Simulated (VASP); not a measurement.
Here is a VASP 6.6.1 calculation.

File INCAR:

```
SYSTEM = Ga2IN3
PREC = Accurate ; ENCUT = 520
EDIFF = 1E-6 ; ISMEAR = 0
SIGMA = 0.1 ; LREAL = .FALSE.
LASPH = .TRUE. ; NELM = 60
ALGO = Normal ; ISIF = 2
LWAVE = .FALSE. ; LCHARG = .TRUE.
GGA = PE ; LELF = .TRUE.
LVHAR = .TRUE. ; NBANDS = 33
```

KPOINTS

```
regular mesh
0
G
  6 6 4
  0 0 0
```

Contents of POSCAR:

```
Ga2IN3
1.0
    5.6370167812      0.0000000000      0.0000000000
   -2.8185083906      4.8817997341      0.0000000000
    0.0000000000      0.0000000000      2.8330143604
Ga I N
2 1 3
Direct
    0.3333333333      0.6666666667      0.0000000000
    0.6666666667      0.3333333333      0.0000000000
    0.0000000000      0.0000000000      0.0000000000
    0.5000000000      0.0000000000      0.5000000000
    0.0000000000      0.5000000000      0.5000000000
    0.5000000000      0.5000000000      0.5000000000
```

Potentials or basis: VASP PAW PBE potentials, release 64 (Ga_d, I, N).

Run with:

```sh
$ cat potpaw_PBE.64/Ga_d/POTCAR potpaw_PBE.64/I/POTCAR potpaw_PBE.64/N/POTCAR > POTCAR
$ mpirun -np 1 vasp_std > vasp.out
```

(1) What does it give for the band gap on the k mesh?

(2) Predict the pressure.

Results:

(1) zero (bands 24 and 25 overlap by 1.73 eV).

(2) 0.3 GPa.

Caveat: the k points lie up to 0.55 Å⁻¹ apart, too coarse for converged energies and pressures of a metal; spin-orbit coupling is left out, which moves the levels of the heavy elements.

Run time: the PBE single point behind this (6 atoms in its input) took 85 s on one MPI rank of AMD EPYC 9R14 (Zen 4). The host was shared with other jobs, which can slow a run.
